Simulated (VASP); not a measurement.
# BeS (F-43m) in VASP: a series of runs, part 2 of 2

VASP 6.6.1. Earlier steps stand in the parts before.

**3. Relaxation of the atoms, r2SCAN**

This run uses another cell than the first one, of 14.71 Å³/atom.

POSCAR

```
BeS
1.0
    0.0000000000      2.4502256100      2.4502256100
    2.4502256100      0.0000000000      2.4502256100
    2.4502256100      2.4502256100      0.0000000000
Be S
1 1
Direct
    0.0000000000      0.0000000000      0.0000000000
    0.2500000000      0.2500000000      0.2500000000
```

INCAR.step1

```
PREC = Accurate
ENCUT = 520
ISMEAR = -1
SIGMA = 0.02
LREAL = False
LASPH = True
NELM = 100
GGA = PE
ALGO = Normal
EDIFF = 1E-4
LWAVE = True
LCHARG = False
```

INCAR.step2

```
PREC = Accurate
ENCUT = 520
EDIFF = 1E-6
ISMEAR = -1
SIGMA = 0.02
LREAL = False
LASPH = True
NELM = 100
ALGO = Normal
ISIF = 2
LWAVE = False
LCHARG = False
METAGGA = R2SCAN
LMIXTAU = True
IBRION = 2
NSW = 50
EDIFFG = -0.01
ISTART = 1
```

KPOINTS

```
Automatic mesh
0
Gamma
  10 10 10
```

Potentials or basis: VASP PAW PBE potentials, release 64 (Be, S).

Started as:

```console
> cat potpaw_PBE.64/Be/POTCAR potpaw_PBE.64/S/POTCAR > POTCAR
> cp INCAR.step1 INCAR
> mpirun -np 1 vasp_std > vasp.out
> cp INCAR.step2 INCAR
> mpirun -np 1 vasp_std > vasp.out
```

OUTCAR:

```text
PREC = Accurate
   ENCUT = 520
   EDIFF = 1E-6
   ISMEAR = -1
   LREAL = False
   LASPH = True
   NELM = 100
   ISIF = 2
   METAGGA = R2SCAN
   IBRION = 2
   NSW = 50
   EDIFFG = -0.01
   ISTART = 1

 ion  position               nearest neighbor table
   1  0.000  0.000  0.000-   2 2.12   2 2.12   2 2.12   2 2.12
   2  0.250  0.250  0.250-   1 2.12   1 2.12   1 2.12   1 2.12

  LATTYP: Found a face centered cubic cell.
 ALAT       =     4.9004512200

  Lattice vectors:

 A1 = (   0.0000000000,   2.4502256100,   2.4502256100)
 A2 = (   2.4502256100,   0.0000000000,   2.4502256100)
 A3 = (   2.4502256100,   2.4502256100,   0.0000000000)

Analysis of symmetry for initial positions (statically):
=====================================================================
 Subroutine PRICEL returns:
 Original cell was already a primitive cell.

 Routine SETGRP: Setting up the symmetry group for a
 face centered cubic supercell.

 Subroutine GETGRP returns: Found 24 space group operations
 (whereof 24 operations were pure point group operations)
 out of a pool of 48 trial point group operations.

The static configuration has the point symmetry T_d .

Analysis of symmetry for dynamics (positions and initial velocities):
=====================================================================
 Subroutine PRICEL returns:
 Original cell was already a primitive cell.

 Routine SETGRP: Setting up the symmetry group for a
 face centered cubic supercell.

 Subroutine GETGRP returns: Found 24 space group operations
 (whereof 24 operations were pure point group operations)
 out of a pool of 48 trial point group operations.

The dynamic configuration has the point symmetry T_d .

 Subroutine INISYM returns: Found 24 space group operations
 (whereof 24 operations are pure point group operations),
 and found     1 'primitive' translations

----------------------------------------------------------------------------------------

                                     Primitive cell

  volume of cell :      29.4204

  direct lattice vectors                    reciprocal lattice vectors
     0.000000000  2.450225610  2.450225610    -0.204062841  0.204062841  0.204062841
     2.450225610  0.000000000  2.450225610     0.204062841 -0.204062841  0.204062841
     2.450225610  2.450225610  0.000000000     0.204062841  0.204062841 -0.204062841

  length of vectors
     3.465142289  3.465142289  3.465142289     0.353447209  0.353447209  0.353447209

  position of ions in fractional coordinates (direct lattice)
     0.000000000  0.000000000  0.000000000
     0.250000000  0.250000000  0.250000000

  ion indices of the primitive-cell ions
   primitive index   ion index
                 1           1
                 2           2

----------------------------------------------------------------------------------------

 KPOINTS: Automatic mesh

Automatic generation of k-mesh.
 Grid dimensions read from file:
 generate k-points for:   10   10   10

 Generating k-lattice:

  Cartesian coordinates                     Fractional coordinates (reciprocal lattice)
    -0.020406284  0.020406284  0.020406284     0.100000000  0.000000000  0.000000000
     0.020406284 -0.020406284  0.020406284     0.000000000  0.100000000  0.000000000
     0.020406284  0.020406284 -0.020406284     0.000000000  0.000000000  0.100000000

  Length of vectors
     0.035344721  0.035344721  0.035344721

  Shift w.r.t. Gamma in fractional coordinates (k-lattice)
     0.000000000  0.000000000  0.000000000

 Subroutine IBZKPT returns following result:
 ===========================================

 Found     47 irreducible k-points:

 Following reciprocal coordinates:
            Coordinates               Weight
  0.000000  0.000000  0.000000      1.000000
  0.100000  0.000000  0.000000      8.000000
  0.200000  0.000000  0.000000      8.000000
  0.300000  0.000000  0.000000      8.000000
  0.400000  0.000000  0.000000      8.000000
  0.500000  0.000000  0.000000      4.000000
[... 16 lines left out ...]
  0.300000  0.300000  0.000000      6.000000
  0.400000  0.300000  0.000000     24.000000
 [... further k-points ...]
   k-points           NKPTS =     47   k-points in BZ     NKDIM =     47   number of bands    NBANDS=      8
   number of dos      NEDOS =    301   number of ions     NIONS =      2
   total plane-waves  NPLWV =  21952
   dimension x,y,z NGX =    28 NGY =   28 NGZ =   28
   dimension x,y,z NGXF=    56 NGYF=   56 NGZF=   56
   ions per type =               1   1
   NGX,Y,Z   is equivalent  to a cutoff of  13.43, 13.43, 13.43 a.u.
   NGXF,Y,Z  is equivalent  to a cutoff of  26.87, 26.87, 26.87 a.u.
 SYSTEM =  unknown system
   PREC   = accura    normal or accurate (medium, high low for compatibility)
   ISTART =      1    job   : 0-new  1-cont  2-samecut
   ICHARG =      0    charge: 1-file 2-atom 10-const
   ISPIN  =      1    spin polarized calculation?
   LNONCOLLINEAR =      F non collinear calculations
   LSORBIT =      F    spin-orbit coupling
   LASPH  =      T    aspherical Exc in radial PAW
   ENCUT  =  520.0 eV  38.22 Ry    6.18 a.u.   6.44  6.44  6.44*2*pi/ulx,y,z
   NELM   =    100;   NELMIN=  2; NELMDL=  0     # of ELM steps
   EDIFF  = 0.1E-05   stopping-criterion for ELM
   LREAL  =      F    real-space projection
   EDIFFG = -.1E-01   stopping-criterion for IOM
   NSW    =     50    number of steps for IOM
   IBRION =      2    ionic relax: 0-MD 1-quasi-New 2-CG
   NFREE  =      1    steps in history (QN), initial steepest desc. (CG)
   ISIF   =      2    stress and relaxation
   ISYM   =      2    0-nonsym 1-usesym 2-fastsym
   POTIM  = 0.5000    time-step for ionic-motion
   TEBEG  =    0.0;   TEEND  =   0.0 temperature during run
   PSTRESS=    0.0 pullay stress
   NELECT =       8.0000    total number of electrons
   NUPDOWN=      -1.0000    fix difference up-down
   EMIN   =  10.00;   EMAX   =-10.00  energy-range for DOS
   EFERMI =   0.00;   METHOD = LEGACY
   ISMEAR =    -1;   SIGMA  =   0.02  broadening in eV -4-tet -1-fermi 0-gaus
   EFERMI_NEDOS =   21; number of points for ismear=-14 and -15
   IALGO  =     38    algorithm
   IMIX   =      4    mixing-type and parameters
     AMIX     =   0.40;   BMIX     =  1.00
     AMIX_MAG =   1.60;   BMIX_MAG =  1.00
  volume/ion in A,a.u.               =      14.71        99.27
  Fermi-wavevector in a.u.,A,eV,Ry     =   1.060609  2.004261 15.305085  1.124892
  Thomas-Fermi vector in A             =   2.195996
   LORBIT       =      0    0 simple, 1 ext, 2 COOP (PROOUT), +10 PAW based schemes
   METAGGA = R2SCAN    functional components
   LHFCALC =     F    Hartree Fock is set to
   AEXX    =    0.0000 exact exchange contribution
   IVDW    =     0    specifies the selected vdW correction
   LEPSILON=     F    determine dielectric tensor
   LRPA    =     F    only Hartree local field effects (RPA)
 conjugate gradient relaxation of ions
 non-spin polarized calculation
  energy-cutoff  :      520.00
  volume of cell :       29.42
 maximum number of plane-waves:       821
 NGX is ok and might be reduce to    28

 number of electron       7.9999999 magnetization

 Free energy of the ion-electron system (eV)
  ---------------------------------------------------
  ext. energy  EPLUGINS =         0.00000000
  ---------------------------------------------------
  free energy    TOTEN  =       -14.78443194 eV

  energy without entropy =      -14.78443194  energy(sigma->0) =      -14.78443194

 E-fermi :   4.0239     XC(G=0): -10.0492

 val. band max:        3.6489189626   @ k =   0.0000   0.0000   0.0000
 cond. band min:       7.2895195344   @ k =   0.5000   0.5000   0.0000
 fundamental gap:      3.6406005718
 Fermi energy:         4.0238665711

 k-point     1 :       0.0000    0.0000    0.0000
  band No.  band energies     occupation
      1     -10.4351      2.00000
      2       3.6489      2.00000
      3       3.6489      2.00000
      4       3.6489      2.00000
      5       9.9226      0.00000
      6       9.9226      0.00000
      7       9.9226      0.00000
      8      10.0595      0.00000
[... 243 lines left out ...]
 k-point    24 :       0.4000    0.3000    0.0000
  band No.  band energies     occupation
      1      -8.8491      2.00000
      2      -0.5170      2.00000
      3       1.2429      2.00000
      4       1.4976      2.00000
      5       8.2559      0.00000
      6      10.0122      0.00000
      7      14.4699      0.00000
      8      14.6089      0.00000

 [... further k-points ...]

------------------------ aborting loop because EDIFF is reached ----------------------------------------

  FORCE on cell =-STRESS in cart. coord.  units (eV):
  Direction    XX          YY          ZZ          XY          YZ          ZX
  --------------------------------------------------------------------------------------
  -------------------------------------------------------------------------------------
  Total       -0.2910551     -0.2910551     -0.2910551      0.0000000      0.0000000      0.0000000
  in kB      -15.8503019    -15.8503019    -15.8503019      0.0000000      0.0000000      0.0000000
  external PRESSURE =     -15.8503019 kB  Pullay stress =       0.0000000 kB

 VOLUME and BASIS-vectors are now :
 -----------------------------------------------------------------------------
  energy-cutoff  :      520.00
  volume of cell :       29.42
      direct lattice vectors                 reciprocal lattice vectors
     0.000000000  2.450225610  2.450225610    -0.204062841  0.204062841  0.204062841
     2.450225610  0.000000000  2.450225610     0.204062841 -0.204062841  0.204062841
     2.450225610  2.450225610  0.000000000     0.204062841  0.204062841 -0.204062841

 POSITION                                       TOTAL-FORCE (eV/Angst)
 -----------------------------------------------------------------------------------
      0.00000      0.00000      0.00000         0.000000      0.000000      0.000000
      1.22511      1.22511      1.22511        -0.000000     -0.000000     -0.000000
 -----------------------------------------------------------------------------------
    total drift:                                0.000000      0.000000      0.000000

  FREE ENERGIE OF THE ION-ELECTRON SYSTEM (eV)
  ---------------------------------------------------
  free  energy   TOTEN  =       -14.7844319358 eV

  energy  without entropy=      -14.7844319358  energy(sigma->0) =      -14.78443194

 reached required accuracy - stopping structural energy minimisation
```

OSZICAR.step1:

```text
N       E                     dE             d eps       ncg     rms          rms(c)
DAV:   1     0.214231680217E+02    0.21423E+02   -0.40135E+03   752   0.858E+02
DAV:   2    -0.943801528342E+01   -0.30861E+02   -0.30065E+02  1136   0.123E+02
DAV:   3    -0.101677903245E+02   -0.72978E+00   -0.72978E+00   880   0.245E+01
DAV:   4    -0.101712062483E+02   -0.34159E-02   -0.34159E-02  1240   0.183E+00
DAV:   5    -0.101712082385E+02   -0.19902E-05   -0.19902E-05   920   0.436E-02    0.542E+00
DAV:   6    -0.100459522252E+02    0.12526E+00   -0.14868E-01   800   0.223E+00    0.375E+00
DAV:   7    -0.100103814352E+02    0.35571E-01   -0.12051E-01  1048   0.227E+00    0.102E+00
DAV:   8    -0.100116091778E+02   -0.12277E-02   -0.65476E-03   984   0.521E-01    0.126E-01
DAV:   9    -0.100117276021E+02   -0.11842E-03   -0.51182E-04   840   0.178E-01    0.284E-02
DAV:  10    -0.100117826161E+02   -0.55014E-04   -0.10216E-04   848   0.749E-02
   1 F= -.10011783E+02 E0= -.10011783E+02  d E =-.129475E-10
```

Wall time 24 s (1 thread of Intel Xeon 6975P-C (Granite Rapids), shared host); peak memory 0.16 GiB.

What came out:

| Property | Result |
| --- | --- |
| Free energy | -14.7844 eV |
| Pressure after relaxing | -1.6 GPa |
| Band gap on the k mesh | 3.64 eV (least direct gap 6.25 eV) |

Final structure:
```
Be S
1.0
     0.00000    2.45023    2.45023
     2.45023    0.00000    2.45023
     2.45023    2.45023    0.00000
Be S
1 1
Direct
  0.00000 0.00000 0.00000
  0.25000 0.25000 0.25000
```

Caveat: the relaxation stopped at its first step, so nothing moved; the PAW data sets were made with another functional, which shifts forces and pressure a little.
